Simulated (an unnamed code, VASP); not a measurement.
# Two plane-wave programs on TiC

```xyz
2
Lattice="0.0000 2.1665 2.1665 2.1665 0.0000 2.1665 2.1665 2.1665 0.0000" Properties=species:S:1:pos:R:3 pbc="T T T"
Ti    0.0099    0.0097    0.0060
C     2.1566    2.1567    2.1604
```

Change from the starting cell: all atoms moved at random, sigma 0.02 Å a component; relaxed back.

Alike in both runs: task relaxation of cell and atoms; functional PBE; k mesh 14 × 14 × 14; occupations gaussian, width 0.15 eV; no spin polarisation.

|  | VASP | unnamed code |
| --- | --- | --- |
| version | VASP 6.6.1 | unnamed code |
| potentials or method | VASP PAW PBE potentials, release 64 (Ti_sv, C) | scalar-relativistic, plane waves, PAW |
| plane-wave cutoff (eV) | 600 | 420 |
| valence electrons in the cell | 16 | 16 |

```tsv
	VASP	unnamed code	unnamed code less VASP
gap on the k mesh at the Fermi level, each at its own relaxed structure (eV)	none	none	-
relaxed volume (Å³/atom)	10.17	10.17	-0.004
relaxed length of the cell vector where the two differ most in proportion (Å)	3.064	3.064	-0.0001
```

A gap of «none» marks a metal or a gap that the smearing closes.

Time and hardware:

- unnamed code: 72 s of wall time on 2 threads of an Intel Xeon Platinum 8488C (Sapphire Rapids), started by `dft run input.yaml --threads 2 --pin off --max-ram 5120MiB --backend cpu --events-out ev --progress --plain --runs-dir out`.

Each run was timed once on a host shared with other jobs, which can slow it. The unnamed code's time covers its whole relaxation, of 6 steps. The unnamed code was a development build. These times show the scale of the cost.
